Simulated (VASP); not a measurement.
## AlIn2As3: single point with PBE

The system is AlIn2As3.

```
CELL_PARAMETERS angstrom
-2.01211 2.01211 8.53666
2.01211 -2.01211 8.53666
2.01211 2.01211 -8.53666
ATOMIC_POSITIONS crystal
Al 0.25000 0.75000 0.50000
In 0.58333 0.08333 0.50000
In 0.91667 0.41667 0.50000
As 0.00000 0.00000 0.00000
As 0.66667 0.66667 0.00000
As 0.33333 0.33333 0.00000
```

```yaml
Program: VASP 6.6.1
Task: single point
Functional: PBE
Potentials_or_basis: VASP PAW PBE potentials, release 64 (Al, In_d, As)
Cutoff: 520 eV
k_mesh: 6 × 6 × 6
Occupations: gaussian, width 0.1 eV
Spin: no spin polarisation
```

* Pressure: 15.1 GPa
* Largest force: 1.942 eV/Å
* Band gap on the k mesh: 1.12 eV

Forces on the atoms (eV/Å):
```
Al   0.000  0.000  0.000
In   0.000  0.000  0.086
In   0.000  0.000 -0.086
As   0.000  0.000  0.000
As   0.000  0.000  1.942
As   0.000  0.000 -1.942
```

Stress tensor (GPa, compression positive):
```
15.20  0.00  0.00
 0.00 15.20  0.00
 0.00  0.00 14.98
```

Levels at points of the mesh, in eV from the valence-band top:
```csv
k point,band 18,band 19,band 20,band 21,band 22,band 23,band 24,band 25,band 26,band 27
"(0.00, 0.00, 0.00)",-2.15,-2.15,-0.03,0.00,0.00,1.12,1.59,1.82,2.64,2.92
"(0.50, 0.00, 0.00)",-2.69,-1.33,-1.14,-1.14,-1.07,1.60,2.80,2.99,4.46,4.62
"(0.50, 0.50, 0.00)",-3.33,-3.33,-3.27,-2.73,-2.72,1.25,2.07,2.86,3.25,3.71
"(0.50, 0.50, 0.50)",-2.14,-1.17,-1.17,-0.84,-0.84,1.26,2.06,2.82,3.02,3.22
```

Run time: 5.5 min on 1 thread of Intel(R) Xeon(R) 6975P-C (Granite Rapids), on a shared host, peak memory 0.72 GiB.

Caveat: the cell stands under pressure; spin-orbit coupling is left out, which moves the levels of the heavy elements; forces of over 1 eV/Å act on the atoms, so gaps and moduli don't describe the material at rest. A k mesh can miss the band edges.
